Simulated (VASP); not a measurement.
BiTe: single point with PBE

The system is BiTe.

```xyz
12
Lattice="4.4220 0.0000 0.0000 -2.2110 3.8296 0.0000 0.0000 0.0000 23.8095" Properties=species:S:1:pos:R:3 pbc="T T T"
Bi    0.0000    0.0000    2.9614
Bi    0.0000    0.0000   20.8481
Bi    0.0000    2.5530    6.9498
Bi    2.2110    1.2765   16.8597
Bi    2.2110    1.2765   11.0642
Bi    0.0000    2.5530   12.7453
Te    0.0000    2.5530    1.2556
Te    2.2110    1.2765   22.5539
Te    2.2110    1.2765    4.9679
Te    0.0000    2.5530   18.8416
Te    0.0000    0.0000    8.6757
Te    0.0000    0.0000   15.1338
```

This cell differs from its parent crystal: z stretched by -1 %, then relaxed in part.

```json
{
 "Program": "VASP 6.6.1",
 "Task": "single point",
 "Functional": "PBE",
 "Potentials or basis": "VASP PAW PBE potentials, release 64 (Bi_d, Te)",
 "Cutoff": "520 eV",
 "k mesh": "11 × 11 × 2",
 "Occupations": "fermi-dirac, width 0.05 eV",
 "Spin": "no spin polarisation"
}
```

* Pressure: 2.4 GPa
* Largest force: 0.015 eV/Å
* Band gap on the k mesh: 0.17 eV (least direct gap 0.22 eV)

Forces on the atoms (eV/Å):
```
Bi   0.000  0.000  0.015
Bi   0.000  0.000 -0.015
Bi   0.000  0.000 -0.015
Bi   0.000  0.000  0.015
Bi   0.000  0.000 -0.013
Bi   0.000  0.000  0.013
Te   0.000  0.000 -0.014
Te   0.000  0.000  0.014
Te   0.000  0.000  0.000
Te   0.000  0.000  0.000
Te   0.000  0.000  0.010
Te   0.000  0.000 -0.010
```

Stress tensor (GPa, compression positive):
```
2.36 0.00 0.00
0.00 2.36 0.00
0.00 0.00 2.54
```

Levels at points of the mesh, in eV from the valence-band top:
| k point | band 59 | band 60 | band 61 | band 62 | band 63 | band 64 | band 65 | band 66 | band 67 | band 68 |
| --- | --- | --- | --- | --- | --- | --- | --- | --- | --- | --- |
| (0.00, 0.00, 0.00) | -1.26 | -0.48 | -0.36 | -0.36 | -0.13 | 0.27 | 0.51 | 0.51 | 0.61 | 0.61 |
| (0.00, 0.00, 0.50) | -1.27 | -0.50 | -0.34 | -0.34 | -0.05 | 0.17 | 0.39 | 0.39 | 0.80 | 0.80 |

Run time: 5.9 min on 4 MPI ranks on AMD EPYC 7R13 Processor (Zen 3) (shared host), peak memory 0.92 GiB a rank.

Caveat: the cell differs from its parent crystal (z stretched by -1 %, then relaxed in part); spin-orbit coupling is left out, which moves the levels of the heavy elements. A k mesh can miss the band edges.
